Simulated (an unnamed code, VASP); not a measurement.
# One calculation of Ta4Cu, two programs

The input INCAR:

```
PREC = Accurate
ENCUT = 600
EDIFF = 1E-7
ISMEAR = 0
SIGMA = 0.1
LREAL = False
LASPH = True
NELM = 80
ALGO = Normal
ISIF = 3
LWAVE = False
LCHARG = False
GGA = PE
IBRION = 2
NSW = 90
EDIFFG = -0.04
```

The input KPOINTS:

```
Automatic mesh
0
Gamma
  4 4 4
```

File POSCAR:

```
Ta4Cu
1.0
   -2.6921241200      2.6921241200      2.6921241200
    2.6921241200     -2.6921241200      2.6921241200
    2.6921241200      2.6921241200     -2.6921241200
Ta Cu
4 1
Direct
    0.0000000000      0.0000000000      0.5000000000
    0.0000000000      0.5000000000      0.0000000000
    0.5000000000      0.0000000000      0.0000000000
    0.5000000000      0.5000000000      0.5000000000
    0.0000000000      0.0000000000      0.0000000000
```

Input for the unnamed code:

```yaml
crystal:
  lattice:
    - [-2.69212412, 2.69212412, 2.69212412]
    - [2.69212412, -2.69212412, 2.69212412]
    - [2.69212412, 2.69212412, -2.69212412]
  atoms:
    - { symbol: Ta, position: [0.0, 0.0, 0.5] }
    - { symbol: Ta, position: [0.0, 0.5, 0.0] }
    - { symbol: Ta, position: [0.5, 0.0, 0.0] }
    - { symbol: Ta, position: [0.5, 0.5, 0.5] }
    - { symbol: Cu, position: [0.0, 0.0, 0.0] }
basis:
  ecutwfc: 420
kpoints:
  mp_grid: { grid: [4, 4, 4] }
hamiltonian:
  xc: pbe
scf:
  occupations: { method: gaussian, width: 0.1 }
  lower_state_search: "off"
output:
  forces: true
  stress: true
  eigenvalues: true
relax:
  adjacent_minimum: "off"
  f_tol: 0.04
  max_steps: 70
  cell: { stress_tol: 0.4 }
```

Change from the starting cell: species swapped into the MnGa4 type (Im-3m, No. 229).

Alike in both runs: task relaxation of cell and atoms; functional PBE; k mesh 4 × 4 × 4; occupations gaussian, width 0.1 eV; no spin polarisation.

|  | VASP | unnamed code |
| --- | --- | --- |
| version | VASP 6.6.1 | unnamed code |
| potentials or method | VASP PAW PBE potentials, release 64 (Ta_pv, Cu) | scalar-relativistic, plane waves, PAW |
| plane-wave cutoff (eV) | 600 | 420 |
| valence electrons in the cell | 55 | 71 |

```csv
,VASP,unnamed code,unnamed code less VASP
"gap on the k mesh at the Fermi level, each at its own relaxed structure (eV)",none,none,-
relaxed volume (Å³/atom),19.71,19.68,-0.033
relaxed length of the cell vector where the two differ most in proportion (Å),5.040,5.037,-0.0028
```

A gap of «none» marks a metal or a gap that the smearing closes. VASP's potentials hold 55 valence electrons a cell and the unnamed code's 71, so a difference there can come from the potentials and not from the codes.

The k mesh is coarse, so the values compare programs but aren't converged. Neither program's run includes spin-orbit coupling. Noted on VASP's run: the volume moved by over 15 %.

Run times:

|  | unnamed code | VASP |
| --- | --- | --- |
| wall time | 12 s | not given |
| run on | 1 thread | 1 core |
| processor | Arm Neoverse V2 | Intel Xeon 6975P-C (Granite Rapids) |
| launch command | `dft run input.yaml --threads 1 --pin off --max-ram 2560MiB --backend cpu --events-out ev --progress --plain --runs-dir out` | `mpirun -np 1 vasp_std > vasp.out` |

Each time is that of a single run on a shared host, so it is rough. The unnamed code's time covers its whole relaxation, of 6 steps. The unnamed code was a development build.
